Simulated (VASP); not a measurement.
# AcSb (Pm-3m) in VASP: a series of runs

Runs on AcSb. Level: PBE. Tasks: single point.

All numbers are computed with VASP 6.6.1; they aren't measurements. Logs are shortened: lines on timing, memory, paths and dates and some standing lists are left out, and cuts for length are marked.

### Step 1. The cell of the first run

Symmetry: Pm-3m, No. 221, cubic system. Conventional cell: a = 4.089 Å, b = 4.089 Å, c = 4.089 Å, α = 90.00°, β = 90.00°, γ = 90.00°. Ac (site symmetry m-3m) has 8 Sb at 3.54 Å and 6 Ac at 4.09 Å within 4.7 Å. Within 4.7 Å of Sb (site symmetry m-3m) lie 8 Ac at 3.54 Å and 6 Sb at 4.09 Å.

### Step 2. Single point, PBE

Contents of INCAR:

```
SYSTEM = AcSb
PREC = Accurate
ENCUT = 500
EDIFF = 1E-6
ISMEAR = 0
SIGMA = 0.05
LREAL = .False.
LASPH = .True.
NELM = 200
ALGO = Normal
ISIF = 2
LWAVE = .False.
LCHARG = .False.
GGA = PE
NBANDS = 15
GGA_COMPAT = .False.
LMAXMIX = 6
```

Contents of KPOINTS:

```
regular mesh
0
Gamma
  8 8 8
  0 0 0
```

Contents of POSCAR:

```
AcSb
1.0
    4.0887391992      0.0000000000      0.0000000000
    0.0000000000      4.0887391992      0.0000000000
    0.0000000000      0.0000000000      4.0887391992
Ac Sb
1 1
Direct
    0.0000000000      0.0000000000      0.0000000000
    0.5000000000      0.5000000000      0.5000000000
```

Potentials or basis: VASP PAW PBE potentials, release 64 (Ac, Sb).

Command:

```
> cat potpaw_PBE.64/Ac/POTCAR potpaw_PBE.64/Sb/POTCAR > POTCAR
> mpirun -np 1 vasp_std > vasp.out
```

OUTCAR:

```text
SYSTEM = AcSb
   PREC = Accurate
   ENCUT = 500
   EDIFF = 1E-6
   ISMEAR = 0
   LREAL = .False.
   LASPH = .True.
   NELM = 200
   ISIF = 2
   GGA = PE

 ion  position               nearest neighbor table
   1  0.000  0.000  0.000-   2 3.54   2 3.54   2 3.54   2 3.54   2 3.54   2 3.54   2 3.54   2 3.54

   2  0.500  0.500  0.500-   1 3.54   1 3.54   1 3.54   1 3.54   1 3.54   1 3.54   1 3.54   1 3.54

  LATTYP: Found a simple cubic cell.
 ALAT       =     4.0887391992

  Lattice vectors:

 A1 = (   4.0887391992,   0.0000000000,   0.0000000000)
 A2 = (   0.0000000000,   4.0887391992,   0.0000000000)
 A3 = (   0.0000000000,   0.0000000000,   4.0887391992)

Analysis of symmetry for initial positions (statically):
=====================================================================
 Subroutine PRICEL returns:
 Original cell was already a primitive cell.

 Routine SETGRP: Setting up the symmetry group for a
 simple cubic supercell.

 Subroutine GETGRP returns: Found 48 space group operations
 (whereof 48 operations were pure point group operations)
 out of a pool of 48 trial point group operations.

The static configuration has the point symmetry O_h .

Analysis of symmetry for dynamics (positions and initial velocities):
=====================================================================
 Subroutine PRICEL returns:
 Original cell was already a primitive cell.

 Routine SETGRP: Setting up the symmetry group for a
 simple cubic supercell.

 Subroutine GETGRP returns: Found 48 space group operations
 (whereof 48 operations were pure point group operations)
 out of a pool of 48 trial point group operations.

The dynamic configuration has the point symmetry O_h .

 Subroutine INISYM returns: Found 48 space group operations
 (whereof 48 operations are pure point group operations),
 and found     1 'primitive' translations

----------------------------------------------------------------------------------------

                                     Primitive cell

  volume of cell :      68.3547

  direct lattice vectors                    reciprocal lattice vectors
     4.088739199  0.000000000  0.000000000     0.244574171  0.000000000  0.000000000
     0.000000000  4.088739199  0.000000000     0.000000000  0.244574171  0.000000000
     0.000000000  0.000000000  4.088739199     0.000000000  0.000000000  0.244574171

  length of vectors
     4.088739199  4.088739199  4.088739199     0.244574171  0.244574171  0.244574171

  position of ions in fractional coordinates (direct lattice)
[... 91 lines left out ...]
   NUPDOWN=      -1.0000    fix difference up-down
   EMIN   =  10.00;   EMAX   =-10.00  energy-range for DOS
   EFERMI =   0.00;   METHOD = LEGACY
   ISMEAR =     0;   SIGMA  =   0.05  broadening in eV -4-tet -1-fermi 0-gaus
   EFERMI_NEDOS =   21; number of points for ismear=-14 and -15
   IALGO  =     38    algorithm
   IMIX   =      4    mixing-type and parameters
     AMIX     =   0.40;   BMIX     =  1.00
     AMIX_MAG =   1.60;   BMIX_MAG =  1.00
  volume/ion in A,a.u.               =      34.18       230.64
  Fermi-wavevector in a.u.,A,eV,Ry     =   1.008925  1.906591 13.849765  1.017929
  Thomas-Fermi vector in A             =   2.141821
   LORBIT       =      0    0 simple, 1 ext, 2 COOP (PROOUT), +10 PAW based schemes
   GGA     = PE    functional components
   LHFCALC =     F    Hartree Fock is set to
   AEXX    =    0.0000 exact exchange contribution
   IVDW    =     0    specifies the selected vdW correction
   LEPSILON=     F    determine dielectric tensor
   LRPA    =     F    only Hartree local field effects (RPA)
 non-spin polarized calculation
 Gauss-broadening in eV      SIGMA  =   0.05
  energy-cutoff  :      500.00
  volume of cell :       68.35
 maximum number of plane-waves:      1763
 NGX is ok and might be reduce to    30
   NGX = 15   NGY = 15   NGZ = 15

 number of electron      15.9999998 magnetization

 Free energy of the ion-electron system (eV)
  ---------------------------------------------------
  ext. energy  EPLUGINS =         0.00000000
  ---------------------------------------------------
  free energy    TOTEN  =       -10.11663549 eV

  energy without entropy =      -10.11498003  energy(sigma->0) =      -10.11580776

 E-fermi :   7.2149     XC(G=0):  -9.8565

 val. band max:        7.2102377900   @ k =   0.3750   0.0000   0.0000
 cond. band min:       7.2346123987   @ k =   0.5000   0.3750   0.0000
 fundamental gap:      0.0243746087
 Fermi energy:         7.2148733510

 k-point     1 :       0.0000    0.0000    0.0000
  band No.  band energies     occupation
      1     -28.3939      2.00000
      2      -7.9197      2.00000
      3      -7.9197      2.00000
      4      -7.9197      2.00000
      5      -2.4184      2.00000
      6       6.5869      2.00000
      7       6.5869      2.00000
      8       7.4257      0.00000
      9       7.4257      0.00000
     10       7.4257      0.00000
     11       9.6375      0.00000
     12      11.3448      0.00000
     13      11.3451      0.00000
     14      11.3461      0.00000
[... 401 lines left out ...]
      2      -8.4571      2.00000
      3      -8.3503      2.00000
      4      -7.8838      2.00000
      5      -1.1457      2.00000
      6       4.6312      2.00000
      7       5.0340      2.00000
      8       6.8351      2.00000
      9       7.4321      0.00000
     10       9.5572      0.00000
     11       9.5768      0.00000
     12      11.0620      0.00000
     13      11.1420      0.00000
     14      11.4875      0.00000
     15      12.2345      0.00000

 [... further k-points ...]

------------------------ aborting loop because EDIFF is reached ----------------------------------------

  FORCE on cell =-STRESS in cart. coord.  units (eV):
  Direction    XX          YY          ZZ          XY          YZ          ZX
  --------------------------------------------------------------------------------------
  -------------------------------------------------------------------------------------
  Total        0.1298869      0.1298869      0.1298869      0.0000000      0.0000000      0.0000000
  in kB        3.0444412      3.0444412      3.0444412      0.0000000      0.0000000      0.0000000
  external PRESSURE =       3.0444412 kB  Pullay stress =       0.0000000 kB

 VOLUME and BASIS-vectors are now :
 -----------------------------------------------------------------------------
  energy-cutoff  :      500.00
  volume of cell :       68.35
      direct lattice vectors                 reciprocal lattice vectors
     4.088739199  0.000000000  0.000000000     0.244574171  0.000000000  0.000000000
     0.000000000  4.088739199  0.000000000     0.000000000  0.244574171  0.000000000
     0.000000000  0.000000000  4.088739199     0.000000000  0.000000000  0.244574171

 POSITION                                       TOTAL-FORCE (eV/Angst)
 -----------------------------------------------------------------------------------
      0.00000      0.00000      0.00000         0.000000      0.000000      0.000000
      2.04437      2.04437      2.04437         0.000000      0.000000      0.000000
 -----------------------------------------------------------------------------------
    total drift:                                0.000000     -0.000000     -0.000000

  FREE ENERGIE OF THE ION-ELECTRON SYSTEM (eV)
  ---------------------------------------------------
  free  energy   TOTEN  =       -10.1166354855 eV

  energy  without entropy=      -10.1149800251  energy(sigma->0) =      -10.11580776
```

It took 31 s on 1 thread of Intel Xeon Platinum 8375C at 2.90GHz (Ice Lake), shared host; peak memory 0.2 GiB.

What came out:

| Item | Value |
| --- | --- |
| Free energy | -10.1166 eV |
| Pressure | 0.3 GPa |
| Band gap on the k mesh | zero (bands 8 and 9 overlap by 0.52 eV) |

Levels at points of the mesh, in eV from the Fermi level:
```tsv
k point	band 6	band 7	band 8	band 9	band 10	band 11
(0.00, 0.00, 0.00)	-0.63	-0.63	0.21	0.21	0.21	2.42
(0.50, 0.00, 0.00)	-4.33	-0.78	-0.78	0.16	2.63	3.87
(0.50, 0.50, 0.00)	-1.92	-1.92	-0.57	0.59	2.07	2.07
(0.50, 0.50, 0.50)	-3.49	-3.49	-3.49	3.87	3.87	3.87
```

Caveat: spin-orbit coupling is left out, which moves the levels of the heavy elements.

### Step 3. Single point, PBE (34.31 Å³/atom)

This run uses another cell than the first one, of 34.31 Å³/atom.

Contents of INCAR:

```
SYSTEM = AcSb
ALGO = Normal
EDIFF = 1E-6
ENCUT = 500
GGA = PE
GGA_COMPAT = .False.
ISIF = 2
ISMEAR = 0
LASPH = .True.
LCHARG = .False.
LMAXMIX = 6
LREAL = .False.
LWAVE = .False.
NBANDS = 15
NELM = 200
PREC = Accurate
SIGMA = 0.05
```

Contents of KPOINTS:

```
k-points
0
Gamma
  8 8 8
  0 0 0
```

Contents of POSCAR:

```
AcSb
1.0
    4.0941835987      0.0000000000      0.0000000000
    0.0000000000      4.0941835987      0.0000000000
    0.0000000000      0.0000000000      4.0941835987
Ac Sb
1 1
Direct
    0.0000000000      0.0000000000      0.0000000000
    0.5000000000      0.5000000000      0.5000000000
```

Potentials or basis: VASP PAW PBE potentials, release 64 (Ac, Sb).

Command:

```
> cat potpaw_PBE.64/Ac/POTCAR potpaw_PBE.64/Sb/POTCAR > POTCAR
> mpirun -np 1 vasp_std > vasp.out
```

It took 32 s on 1 thread of Intel Xeon Platinum 8375C at 2.90GHz (Ice Lake), shared host; peak memory 0.2 GiB.

The run converged. Its results:

```
Free energy            : -10.1170 eV
Pressure               : 0.1 GPa
Band gap on the k mesh : zero (bands 8 and 9 overlap by 0.51 eV)
```

Levels at points of the mesh, in eV from the Fermi level:
| k point | band 4 | band 5 | band 6 | band 7 | band 8 | band 9 | band 10 | band 11 | band 12 | band 13 |
| --- | --- | --- | --- | --- | --- | --- | --- | --- | --- | --- |
| (0.00, 0.00, 0.00) | -15.15 | -9.62 | -0.62 | -0.62 | 0.21 | 0.21 | 0.21 | 2.39 | 4.11 | 4.11 |
| (0.50, 0.00, 0.00) | -15.07 | -8.16 | -4.31 | -0.77 | -0.77 | 0.16 | 2.63 | 3.86 | 4.24 | 4.24 |
| (0.50, 0.50, 0.00) | -15.02 | -8.48 | -1.92 | -1.92 | -0.57 | 0.59 | 2.06 | 2.06 | 2.49 | 4.06 |
| (0.50, 0.50, 0.50) | -15.55 | -7.64 | -3.47 | -3.47 | -3.47 | 3.86 | 3.86 | 3.86 | 5.40 | 5.40 |

Caveat: spin-orbit coupling is left out, which moves the levels of the heavy elements.

[end of part 1 of 2]

The gap in the log of VASP goes by the Fermi energy; the results here count the filled bands.